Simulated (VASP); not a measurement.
# TiAl3Ni2 (P-3m1) in VASP: a series of runs, part 2 of 3

VASP 6.6.1. Earlier steps stand in the parts before.

**3. Single point, PBE (13.30 Å³/atom)**

This run uses another cell than the first one, of 13.30 Å³/atom.

INCAR

```
SYSTEM = TiAl3Ni2
  PREC = Accurate
  ENCUT = 550
  EDIFF = 1E-6
  ISMEAR = 0
  SIGMA = 0.1
  LREAL = .False.
  LASPH = .True.
  NELM = 300
  ALGO = All
  ISIF = 2
  LWAVE = .False.
  LCHARG = .False.
  GGA = PE
  NBANDS = 30
  GGA_COMPAT = .False.
  ISEARCH = 1
  KPAR = 4
```

KPOINTS

```
Automatic mesh
0
Gamma
  12 12 8
  0 0 0
```

POSCAR

```
TiAl3Ni2
1.0
    4.1446824833      0.0000000286      0.0000000000
   -2.0723412664      3.5894003069      0.0000000000
    0.0000000000      0.0000000000      5.3641086204
Ti Al Ni
1 3 2
Direct
    0.0000000000      0.0000000000      0.5000000000
    0.3333333333      0.6666666667      0.2528941912
    0.6666666667      0.3333333333      0.7471058088
    0.0000000000      0.0000000000      0.0000000000
    0.3333333333      0.6666666667      0.7544581362
    0.6666666667      0.3333333333      0.2455418638
```

Potentials or basis: VASP PAW PBE potentials, release 64 (Ti_sv, Al, Ni).

Command:

```console
$ cat potpaw_PBE.64/Ti_sv/POTCAR potpaw_PBE.64/Al/POTCAR potpaw_PBE.64/Ni/POTCAR > POTCAR
$ mpirun -np 4 vasp_std > vasp.out
```

OUTCAR:

```text
SYSTEM = TiAl3Ni2
   PREC = Accurate
   ENCUT = 550
   EDIFF = 1E-6
   ISMEAR = 0
   LREAL = .False.
   LASPH = .True.
   NELM = 300
   ISIF = 2
   GGA = PE

 ion  position               nearest neighbor table
   1  0.000  0.000  0.500-   4 2.68   4 2.68   2 2.74   3 2.74   3 2.74   2 2.74   3 2.74   2 2.74
                             6 2.75   5 2.75   6 2.75   5 2.75   5 2.75   6 2.75
   2  0.333  0.667  0.253-   6 2.39   6 2.39   6 2.39   5 2.67   5 2.69   1 2.74   1 2.74   1 2.74
                             4 2.75   4 2.75   4 2.75
   3  0.667  0.333  0.747-   5 2.39   5 2.39   5 2.39   6 2.67   6 2.69   1 2.74   1 2.74   1 2.74
                             4 2.75   4 2.75   4 2.75
   4  0.000  0.000  0.000-   1 2.68   1 2.68   6 2.73   5 2.73   6 2.73   5 2.73   6 2.73   5 2.73
                             3 2.75   2 2.75   2 2.75   3 2.75   3 2.75   2 2.75
   5  0.333  0.667  0.754-   3 2.39   3 2.39   3 2.39   2 2.67   2 2.69   4 2.73   4 2.73   4 2.73
                             1 2.75   1 2.75   1 2.75
   6  0.667  0.333  0.246-   2 2.39   2 2.39   2 2.39   3 2.67   3 2.69   4 2.73   4 2.73   4 2.73
                             1 2.75   1 2.75   1 2.75

  LATTYP: Found a hexagonal cell.
 ALAT       =     4.1446824833
 C/A-ratio  =     1.2942146092

  Lattice vectors:

 A1 = (   4.1446824833,   0.0000000286,   0.0000000000)
 A2 = (  -2.0723412664,   3.5894003069,   0.0000000000)
 A3 = (   0.0000000000,   0.0000000000,   5.3641086204)

Analysis of symmetry for initial positions (statically):
=====================================================================
 Subroutine PRICEL returns:
 Original cell was already a primitive cell.

 Routine SETGRP: Setting up the symmetry group for a
 hexagonal supercell.

 Subroutine GETGRP returns: Found 12 space group operations
 (whereof 12 operations were pure point group operations)
 out of a pool of 24 trial point group operations.

The static configuration has the point symmetry D_3d.

Analysis of symmetry for dynamics (positions and initial velocities):
=====================================================================
 Subroutine PRICEL returns:
 Original cell was already a primitive cell.

 Routine SETGRP: Setting up the symmetry group for a
 hexagonal supercell.

 Subroutine GETGRP returns: Found 12 space group operations
 (whereof 12 operations were pure point group operations)
 out of a pool of 24 trial point group operations.

The dynamic configuration has the point symmetry D_3d.

 Subroutine INISYM returns: Found 12 space group operations
 (whereof 12 operations are pure point group operations),
 and found     1 'primitive' translations

----------------------------------------------------------------------------------------

                                     Primitive cell

  volume of cell :      79.8014

  direct lattice vectors                    reciprocal lattice vectors
     4.144682483  0.000000029  0.000000000     0.241273005  0.139299036  0.000000000
    -2.072341266  3.589400307  0.000000000    -0.000000002  0.278598069  0.000000000
     0.000000000  0.000000000  5.364108620     0.000000000  0.000000000  0.186424264

  length of vectors
     4.144682483  4.144682483  5.364108620     0.278598069  0.278598069  0.186424264

[... 47 lines left out ...]
  0.166667  0.000000  0.000000      6.000000
  0.250000  0.000000  0.000000      6.000000
  0.333333  0.000000  0.000000      6.000000
  0.416667 -0.000000  0.000000      6.000000
[... 16 lines left out ...]
  0.166667  0.000000  0.125000      6.000000
 -0.000000  0.166667  0.125000      6.000000
 [... further k-points ...]
   k-points           NKPTS =    131   k-points in BZ     NKDIM =    131   number of bands    NBANDS=     30
   number of dos      NEDOS =    301   number of ions     NIONS =      6
   total plane-waves  NPLWV =  43008
   dimension x,y,z NGX =    32 NGY =   32 NGZ =   42
   dimension x,y,z NGXF=    64 NGYF=   64 NGZF=   84
   ions per type =               1   3   2
   NGX,Y,Z   is equivalent  to a cutoff of  12.84, 12.84, 13.02 a.u.
   NGXF,Y,Z  is equivalent  to a cutoff of  25.67, 25.67, 26.03 a.u.
 SYSTEM =  TiAl3Ni2
   PREC   = accura    normal or accurate (medium, high low for compatibility)
   ISTART =      0    job   : 0-new  1-cont  2-samecut
   ICHARG =      2    charge: 1-file 2-atom 10-const
   ISPIN  =      1    spin polarized calculation?
   LNONCOLLINEAR =      F non collinear calculations
   LSORBIT =      F    spin-orbit coupling
   LASPH  =      T    aspherical Exc in radial PAW
   ENCUT  =  550.0 eV  40.42 Ry    6.36 a.u.   7.93  7.93 10.26*2*pi/ulx,y,z
   NELM   =    300;   NELMIN=  2; NELMDL= -5     # of ELM steps
   EDIFF  = 0.1E-05   stopping-criterion for ELM
   LREAL  =      F    real-space projection
   EDIFFG = 0.1E-04   stopping-criterion for IOM
   NSW    =      0    number of steps for IOM
   IBRION =     -1    ionic relax: 0-MD 1-quasi-New 2-CG
   NFREE  =      0    steps in history (QN), initial steepest desc. (CG)
   ISIF   =      2    stress and relaxation
   ISYM   =      2    0-nonsym 1-usesym 2-fastsym
   POTIM  = 0.5000    time-step for ionic-motion
   TEBEG  =    0.0;   TEEND  =   0.0 temperature during run
   PSTRESS=    0.0 pullay stress
   NELECT =      41.0000    total number of electrons
   NUPDOWN=      -1.0000    fix difference up-down
   EMIN   =  10.00;   EMAX   =-10.00  energy-range for DOS
   EFERMI =   0.00;   METHOD = LEGACY
   ISMEAR =     0;   SIGMA  =   0.10  broadening in eV -4-tet -1-fermi 0-gaus
   EFERMI_NEDOS =   21; number of points for ismear=-14 and -15
   IALGO  =     58    algorithm
   IMIX   =      4    mixing-type and parameters
     AMIX     =   0.40;   BMIX     =  1.00
     AMIX_MAG =   1.60;   BMIX_MAG =  1.00
  volume/ion in A,a.u.               =      13.30        89.75
  Fermi-wavevector in a.u.,A,eV,Ry     =   1.311191  2.477791 23.391424  1.719221
  Thomas-Fermi vector in A             =   2.441669
   LORBIT       =      0    0 simple, 1 ext, 2 COOP (PROOUT), +10 PAW based schemes
   GGA     = PE    functional components
   LHFCALC =     F    Hartree Fock is set to
   AEXX    =    0.0000 exact exchange contribution
   IVDW    =     0    specifies the selected vdW correction
   LEPSILON=     F    determine dielectric tensor
   LRPA    =     F    only Hartree local field effects (RPA)
 non-spin polarized calculation
 Gauss-broadening in eV      SIGMA  =   0.10
  energy-cutoff  :      550.00
  volume of cell :       79.80
 maximum number of plane-waves:      2364
   NGX = 15   NGY = 15   NGZ = 21

 number of electron      40.9999996 magnetization

 Free energy of the ion-electron system (eV)
  ---------------------------------------------------
  ext. energy  EPLUGINS =         0.00000000
  ---------------------------------------------------
  free energy    TOTEN  =       -33.04063664 eV

  energy without entropy =      -33.02382460  energy(sigma->0) =      -33.03223062

 E-fermi :   9.4271     XC(G=0): -11.6710

 val. band max:        9.4229010652   @ k =   0.5000   0.0000   0.3750
 cond. band min:       9.4296900395   @ k =  -0.0833   0.3333   0.3750
 fundamental gap:      0.0067889742
 Fermi energy:         9.4270761550

 k-point     1 :       0.0000    0.0000    0.0000
  band No.  band energies     occupation
      1     -47.4189      2.00000
      2     -23.7415      2.00000
      3     -23.7415      2.00000
      4     -23.6342      2.00000
      5      -0.9815      2.00000
      6       3.4986      2.00000
[... 781 lines left out ...]
     29      14.3947      0.00000
     30      14.7807      0.00000

 [... further k-points ...]

------------------------ aborting loop because EDIFF is reached ----------------------------------------

  FORCE on cell =-STRESS in cart. coord.  units (eV):
  Direction    XX          YY          ZZ          XY          YZ          ZX
  --------------------------------------------------------------------------------------
  -------------------------------------------------------------------------------------
  Total        2.1947342      2.1947342      2.1687171      0.0000000      0.0000000      0.0000000
  in kB       44.0637843     44.0637843     43.5414381      0.0000000      0.0000000      0.0000000
  external PRESSURE =      43.8896689 kB  Pullay stress =       0.0000000 kB

 VOLUME and BASIS-vectors are now :
 -----------------------------------------------------------------------------
  energy-cutoff  :      550.00
  volume of cell :       79.80
      direct lattice vectors                 reciprocal lattice vectors
     4.144682483  0.000000029  0.000000000     0.241273005  0.139299036  0.000000000
    -2.072341266  3.589400307  0.000000000    -0.000000002  0.278598069  0.000000000
     0.000000000  0.000000000  5.364108620     0.000000000  0.000000000  0.186424264

 POSITION                                       TOTAL-FORCE (eV/Angst)
 -----------------------------------------------------------------------------------
      0.00000      0.00000      2.68205        -0.000000     -0.000000      0.000000
     -0.00000      2.39293      1.35655         0.000000     -0.000000      0.012157
      2.07234      1.19647      4.00756        -0.000000      0.000000     -0.012157
      0.00000      0.00000      0.00000        -0.000000     -0.000000      0.000000
     -0.00000      2.39293      4.04700        -0.000000      0.000000      0.008007
      2.07234      1.19647      1.31711         0.000000     -0.000000     -0.008007
 -----------------------------------------------------------------------------------
    total drift:                               -0.000000      0.000000     -0.000000

  FREE ENERGIE OF THE ION-ELECTRON SYSTEM (eV)
  ---------------------------------------------------
  free  energy   TOTEN  =       -33.0406366408 eV

  energy  without entropy=      -33.0238257262  energy(sigma->0) =      -33.03223118
```

Run time: 56 s. Hardware: 4 MPI ranks of Intel Xeon 6975P-C (Granite Rapids), shared host; peak memory 0.71 GiB.

Results:

- Free energy: -33.0406 eV
- Pressure: 4.4 GPa
- Largest force: 0.012 eV/Å
- Band gap on the k mesh: zero (an odd number of electrons rules out a gap without spin polarisation)

Forces on the atoms (eV/Å):
```
Ti   0.000  0.000  0.000
Al   0.000  0.000  0.012
Al   0.000  0.000 -0.012
Al   0.000  0.000  0.000
Ni   0.000  0.000  0.008
Ni   0.000  0.000 -0.008
```

Caveat: the cell stands under pressure.

(Part 2 of 3 ends here.)
